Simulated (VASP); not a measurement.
# CoSi in VASP: notebook

CoSi is run at these levels: PBE; tasks: single point, relaxation of cell and atoms.

All numbers are computed with VASP 6.6.1; they aren't measurements. Logs are shortened: lines on timing, memory, paths and dates and some standing lists are left out, and cuts for length are marked.

### 1 The cell of the first run

It takes space group Pmma (No. 51, orthorhombic). The conventional cell has a = 4.032 Å, b = 2.641 Å, c = 4.035 Å, α = 90.00°, β = 90.00°, γ = 90.00°. Within 3.2 Å of Co (site symmetry mm2) lie 8 Si at 2.41 Å and 6 Co at 2.64 to 2.86 Å. Within 3.2 Å of Si (site symmetry mm2) lie 8 Co at 2.41 Å and 6 Si at 2.64 to 2.86 Å.

### 2 Single point, PBE

INCAR reads:

```
  PREC = Accurate
  ENCUT = 520
  EDIFF = 1E-6
  ISMEAR = 0
  SIGMA = 0.1
  LREAL = False
  LASPH = True
  NELM = 100
  ALGO = Normal
  ISIF = 2
  LWAVE = False
  LCHARG = False
  GGA = PE
  NBANDS = 21
```

KPOINTS reads:

```
regular mesh
0
Gamma
  4 6 4
```

POSCAR reads:

```
CoSi
1.0
    4.0320504100      0.0000000000      0.0000000000
    0.0000000000      2.6406692787      0.0000000000
    0.0000000000      0.0000000000      4.0353958067
Co Si
2 2
Direct
    0.7500000000      0.0000000000      0.7488017499
    0.2500000000      0.0000000000      0.2511982501
    0.7500000000      0.5000000000      0.2490527548
    0.2500000000      0.5000000000      0.7509472452
```

Potentials or basis: VASP PAW PBE potentials, release 64 (Co, Si).

Launch:

```sh
cat potpaw_PBE.64/Co/POTCAR potpaw_PBE.64/Si/POTCAR > POTCAR
mpirun -np 1 vasp_std > vasp.out
```

OUTCAR:

```text
PREC = Accurate
   ENCUT = 520
   EDIFF = 1E-6
   ISMEAR = 0
   LREAL = False
   LASPH = True
   NELM = 100
   ISIF = 2
   GGA = PE

 ion  position               nearest neighbor table
   1  0.750  0.000  0.749-   4 2.41   4 2.41   4 2.41   4 2.41   3 2.41   3 2.41   3 2.41   3 2.41
                             2 2.85   2 2.85   2 2.86   2 2.86
   2  0.250  0.000  0.251-   3 2.41   3 2.41   3 2.41   3 2.41   4 2.41   4 2.41   4 2.41   4 2.41
                             1 2.85   1 2.85   1 2.86   1 2.86
   3  0.750  0.500  0.249-   2 2.41   2 2.41   2 2.41   2 2.41   1 2.41   1 2.41   1 2.41   1 2.41
                             4 2.85   4 2.85   4 2.86   4 2.86
   4  0.250  0.500  0.751-   1 2.41   1 2.41   1 2.41   1 2.41   2 2.41   2 2.41   2 2.41   2 2.41
                             3 2.85   3 2.85   3 2.86   3 2.86

  LATTYP: Found a simple orthorhombic cell.
 ALAT       =     2.6406692787
 B/A-ratio  =     1.5269047292
 C/A-ratio  =     1.5281716038

  Lattice vectors:

 A1 = (   0.0000000000,  -2.6406692787,   0.0000000000)
 A2 = (   4.0320504100,   0.0000000000,   0.0000000000)
 A3 = (   0.0000000000,   0.0000000000,   4.0353958067)

Analysis of symmetry for initial positions (statically):
=====================================================================
 Subroutine PRICEL returns:
 Original cell was already a primitive cell.

 Routine SETGRP: Setting up the symmetry group for a
 simple orthorhombic supercell.

 Subroutine GETGRP returns: Found  8 space group operations
 (whereof  4 operations were pure point group operations)
 out of a pool of  8 trial point group operations.

The static configuration has the point symmetry C_2h.
 The point group associated with its full space group is D_2h.

Analysis of symmetry for dynamics (positions and initial velocities):
=====================================================================
 Subroutine PRICEL returns:
 Original cell was already a primitive cell.

 Routine SETGRP: Setting up the symmetry group for a
 simple orthorhombic supercell.

 Subroutine GETGRP returns: Found  8 space group operations
 (whereof  4 operations were pure point group operations)
 out of a pool of  8 trial point group operations.

The dynamic configuration has the point symmetry C_2h.
 The point group associated with its full space group is D_2h.

 Subroutine INISYM returns: Found  8 space group operations
 (whereof  4 operations are pure point group operations),
 and found     1 'primitive' translations

----------------------------------------------------------------------------------------

                                     Primitive cell

  volume of cell :      42.9661

  direct lattice vectors                    reciprocal lattice vectors
     4.032050410  0.000000000  0.000000000     0.248012772  0.000000000  0.000000000
     0.000000000  2.640669279  0.000000000     0.000000000  0.378691875  0.000000000
     0.000000000  0.000000000  4.035395807     0.000000000  0.000000000  0.247807166

  length of vectors
     4.032050410  2.640669279  4.035395807     0.248012772  0.378691875  0.247807166

  position of ions in fractional coordinates (direct lattice)
     0.750000000  0.000000000  0.748801750
     0.250000000  0.000000000  0.251198250
     0.750000000  0.500000000  0.249052755
     0.250000000  0.500000000  0.750947245

  ion indices of the primitive-cell ions
   primitive index   ion index
                 1           1
                 2           2
                 3           3
                 4           4

----------------------------------------------------------------------------------------

 KPOINTS: regular mesh

Automatic generation of k-mesh.
 Grid dimensions read from file:
 generate k-points for:    4    6    4

 Generating k-lattice:

  Cartesian coordinates                     Fractional coordinates (reciprocal lattice)
     0.062003193  0.000000000  0.000000000     0.250000000  0.000000000  0.000000000
     0.000000000  0.063115312  0.000000000     0.000000000  0.166666667  0.000000000
     0.000000000  0.000000000  0.061951792     0.000000000  0.000000000  0.250000000

  Length of vectors
     0.062003193  0.063115312  0.061951792

  Shift w.r.t. Gamma in fractional coordinates (k-lattice)
     0.000000000  0.000000000  0.000000000

 Subroutine IBZKPT returns following result:
 ===========================================

 Found     36 irreducible k-points:

 Following reciprocal coordinates:
            Coordinates               Weight
  0.000000  0.000000  0.000000      1.000000
  0.250000  0.000000  0.000000      2.000000
  0.500000  0.000000  0.000000      1.000000
  0.000000  0.166667  0.000000      2.000000
  0.250000  0.166667  0.000000      4.000000
  0.500000  0.166667  0.000000      2.000000
[... 16 lines left out ...]
  0.250000  0.500000  0.250000      4.000000
  0.500000  0.500000  0.250000      2.000000
 [... further k-points ...]
   k-points           NKPTS =     36   k-points in BZ     NKDIM =     36   number of bands    NBANDS=     21
   number of dos      NEDOS =    301   number of ions     NIONS =      4
   total plane-waves  NPLWV =  18000
   dimension x,y,z NGX =    30 NGY =   20 NGZ =   30
   dimension x,y,z NGXF=    60 NGYF=   40 NGZF=   60
   ions per type =               2   2
   NGX,Y,Z   is equivalent  to a cutoff of  12.37, 12.59, 12.36 a.u.
   NGXF,Y,Z  is equivalent  to a cutoff of  24.74, 25.18, 24.72 a.u.
 SYSTEM =  unknown system
   PREC   = accura    normal or accurate (medium, high low for compatibility)
   ISTART =      0    job   : 0-new  1-cont  2-samecut
   ICHARG =      2    charge: 1-file 2-atom 10-const
   ISPIN  =      1    spin polarized calculation?
   LNONCOLLINEAR =      F non collinear calculations
   LSORBIT =      F    spin-orbit coupling
   LASPH  =      T    aspherical Exc in radial PAW
   ENCUT  =  520.0 eV  38.22 Ry    6.18 a.u.   7.50  4.91  7.50*2*pi/ulx,y,z
   NELM   =    100;   NELMIN=  2; NELMDL= -5     # of ELM steps
   EDIFF  = 0.1E-05   stopping-criterion for ELM
   LREAL  =      F    real-space projection
   EDIFFG = 0.1E-04   stopping-criterion for IOM
   NSW    =      0    number of steps for IOM
   IBRION =     -1    ionic relax: 0-MD 1-quasi-New 2-CG
   NFREE  =      0    steps in history (QN), initial steepest desc. (CG)
   ISIF   =      2    stress and relaxation
   ISYM   =      2    0-nonsym 1-usesym 2-fastsym
   POTIM  = 0.5000    time-step for ionic-motion
   TEBEG  =    0.0;   TEEND  =   0.0 temperature during run
   PSTRESS=    0.0 pullay stress
   NELECT =      26.0000    total number of electrons
   NUPDOWN=      -1.0000    fix difference up-down
   EMIN   =  10.00;   EMAX   =-10.00  energy-range for DOS
   EFERMI =   0.00;   METHOD = LEGACY
   ISMEAR =     0;   SIGMA  =   0.10  broadening in eV -4-tet -1-fermi 0-gaus
   EFERMI_NEDOS =   21; number of points for ismear=-14 and -15
   IALGO  =     38    algorithm
   IMIX   =      4    mixing-type and parameters
     AMIX     =   0.40;   BMIX     =  1.00
     AMIX_MAG =   1.60;   BMIX_MAG =  1.00
  volume/ion in A,a.u.               =      10.74        72.49
  Fermi-wavevector in a.u.,A,eV,Ry     =   1.384705  2.616713 26.087917  1.917408
  Thomas-Fermi vector in A             =   2.509184
   LORBIT       =      0    0 simple, 1 ext, 2 COOP (PROOUT), +10 PAW based schemes
   GGA     = PE    functional components
   LHFCALC =     F    Hartree Fock is set to
   AEXX    =    0.0000 exact exchange contribution
   IVDW    =     0    specifies the selected vdW correction
   LEPSILON=     F    determine dielectric tensor
   LRPA    =     F    only Hartree local field effects (RPA)
 non-spin polarized calculation
 Gauss-broadening in eV      SIGMA  =   0.10
  energy-cutoff  :      520.00
  volume of cell :       42.97
 maximum number of plane-waves:      1182
 NGX is ok and might be reduce to    30

 number of electron      25.9999998 magnetization

 Free energy of the ion-electron system (eV)
  ---------------------------------------------------
  ext. energy  EPLUGINS =         0.00000000
  ---------------------------------------------------
  free energy    TOTEN  =       -26.53216949 eV

  energy without entropy =      -26.51280678  energy(sigma->0) =      -26.52248814

 E-fermi :  12.7256     XC(G=0): -12.9476

 val. band max:       12.6922163542   @ k =   0.0000   0.3333   0.0000
 cond. band min:      12.7394281970   @ k =   0.2500   0.5000   0.2500
 fundamental gap:      0.0472118428
 Fermi energy:        12.7256269553

 k-point     1 :       0.0000    0.0000    0.0000
  band No.  band energies     occupation
      1      -1.4186      2.00000
      2       3.9925      2.00000
      3       7.3000      2.00000
      4       7.3105      2.00000
      5       8.7419      2.00000
      6       9.0469      2.00000
[... 13 lines left out ...]
     20      20.3077      0.00000
     21      22.2550      0.00000

 k-point     2 :       0.2500    0.0000    0.0000
  band No.  band energies     occupation
      1      -0.8549      2.00000
      2       2.9092      2.00000
      3       6.9181      2.00000
      4       7.5317      2.00000
      5       8.7706      2.00000
      6       8.9917      2.00000
[... 13 lines left out ...]
     20      22.0074      0.00000
     21      22.3328      0.00000

 k-point     3 :       0.5000    0.0000    0.0000
  band No.  band energies     occupation
      1       0.7427      2.00000
      2       0.7427      2.00000
      3       8.0128      2.00000
      4       8.0128      2.00000
      5       8.1277      2.00000
      6       8.1277      2.00000
[... 13 lines left out ...]
     20      20.4433      0.00000
     21      23.3775      0.00000
[... 457 lines left out ...]
 k-point    23 :       0.2500    0.5000    0.2500
  band No.  band energies     occupation
      1       3.7993      2.00000
      2       5.2599      2.00000
      3       5.6453      2.00000
      4       7.1255      2.00000
      5       7.4502      2.00000
      6       9.2284      2.00000
[... 13 lines left out ...]
     20      19.9429      0.00000
     21      20.6135      0.00000

 k-point    24 :       0.5000    0.5000    0.2500
  band No.  band energies     occupation
      1       4.6397      2.00000
      2       4.6397      2.00000
      3       6.5815      2.00000
      4       6.5815      2.00000
      5       8.2260      2.00000
      6       8.2260      2.00000
[... 13 lines left out ...]
     20      18.9872      0.00000
     21      22.4102      0.00000

 [... further k-points ...]
[... 5 lines left out ...]
  --------------------------------------------------------------------------------------
  -------------------------------------------------------------------------------------
  Total        0.0063140     -0.0226859     -0.0207195      0.0000000      0.0000000     -0.0000000
  in kB        0.2354466     -0.8459416     -0.7726144      0.0000000      0.0000000     -0.0000000
  external PRESSURE =      -0.4610364 kB  Pullay stress =       0.0000000 kB

 VOLUME and BASIS-vectors are now :
 -----------------------------------------------------------------------------
  energy-cutoff  :      520.00
  volume of cell :       42.97
      direct lattice vectors                 reciprocal lattice vectors
     4.032050410  0.000000000  0.000000000     0.248012772  0.000000000  0.000000000
     0.000000000  2.640669279  0.000000000     0.000000000  0.378691875  0.000000000
     0.000000000  0.000000000  4.035395807     0.000000000  0.000000000  0.247807166

 POSITION                                       TOTAL-FORCE (eV/Angst)
 -----------------------------------------------------------------------------------
      3.02404      0.00000      3.02171        -0.000000     -0.000000      0.002012
      1.00801      0.00000      1.01368         0.000000     -0.000000     -0.002012
      3.02404      1.32033      1.00503        -0.000000     -0.000000     -0.000183
      1.00801      1.32033      3.03037        -0.000000      0.000000      0.000183
 -----------------------------------------------------------------------------------
    total drift:                                0.000000      0.000000     -0.000000

  FREE ENERGIE OF THE ION-ELECTRON SYSTEM (eV)
  ---------------------------------------------------
  free  energy   TOTEN  =       -26.5321694897 eV

  energy  without entropy=      -26.5128067841  energy(sigma->0) =      -26.52248814
```

It took 23 s on 1 thread of Intel Xeon Platinum 8375C at 2.90GHz (Ice Lake), shared host; peak memory 0.16 GiB.

Results:

```yaml
Free_energy: -26.5322 eV
Pressure: 0.0 GPa
Band_gap_on_the_k_mesh: zero (bands 13 and 14 overlap by 1.40 eV)
```

Forces on the atoms (eV/Å):
```
Co   0.000  0.000  0.002
Co   0.000  0.000 -0.002
Si   0.000  0.000  0.000
Si   0.000  0.000  0.000
```

Caveat: the k points lie up to 0.40 Å⁻¹ apart, too coarse for converged energies and pressures of a metal; the run has no spin polarisation. Spin polarisation is off, so any magnetic state and its effect on volume and gap are missing.

### 3 Single point, PBE

This run uses another cell than the first one: it holds 2 atoms, not 4.

INCAR reads:

```
SYSTEM = CoSi
PREC = Accurate ; ENCUT = 520
EDIFF = 1E-6 ; ISMEAR = 0
SIGMA = 0.1 ; LREAL = .False.
LASPH = .True. ; NELM = 100
ALGO = Normal ; ISIF = 2
LWAVE = .False. ; LCHARG = .False.
GGA = PE ; NBANDS = 14
```

KPOINTS reads:

```
regular mesh
0
Gamma
  20 20 20
  0 0 0
```

POSCAR reads:

```
CoSi
1.0
    2.8385438573      0.0000000000      0.0000000000
    0.0000000000      2.8385438573      0.0000000000
    0.0000000000      0.0000000000      2.6634810592
Co Si
1 1
Direct
    0.5000000000      0.5000000000      0.0000000000
    0.0000000000      0.0000000000      0.5000000000
```

Potentials or basis: VASP PAW PBE potentials, release 64 (Co, Si).

Launch:

```sh
cat potpaw_PBE.64/Co/POTCAR potpaw_PBE.64/Si/POTCAR > POTCAR
mpirun -np 1 vasp_std > vasp.out
```

Run time: 94 s. Hardware: 1 thread of Intel Xeon Platinum 8375C at 2.90GHz (Ice Lake), shared host; peak memory 0.33 GiB.

It converged, with:

* Free energy: -13.2695 eV
* Pressure: -0.1 GPa
* Band gap on the k mesh: zero (an odd number of electrons rules out a gap without spin polarisation)

Stress tensor (GPa, compression positive):
```
-0.16  0.00  0.00
 0.00 -0.16  0.00
 0.00  0.00  0.10
```

Levels at points of the mesh, in eV from the Fermi level:
| k point | band 5 | band 6 | band 7 | band 8 | band 9 | band 10 |
| --- | --- | --- | --- | --- | --- | --- |
| (0.00, 0.00, 0.00) | -1.16 | -1.16 | 2.35 | 2.35 | 4.65 | 7.50 |
| (0.50, 0.00, 0.00) | -2.14 | -1.03 | -0.34 | 6.58 | 7.57 | 8.81 |
| (0.50, 0.50, 0.00) | -1.80 | -1.80 | -0.54 | 1.50 | 1.58 | 9.24 |
| (0.00, 0.00, 0.50) | -2.72 | -1.14 | 0.13 | 6.82 | 8.05 | 8.05 |
| (0.50, 0.00, 0.50) | -2.26 | -2.09 | -0.45 | 1.69 | 2.32 | 7.72 |
| (0.50, 0.50, 0.50) | -0.47 | -0.38 | 1.35 | 1.35 | 1.57 | 3.22 |

Caveat: the run has no spin polarisation. Spin polarisation is off, so any magnetic state and its effect on volume and gap are missing.

(Part 1 of 2 ends here.)
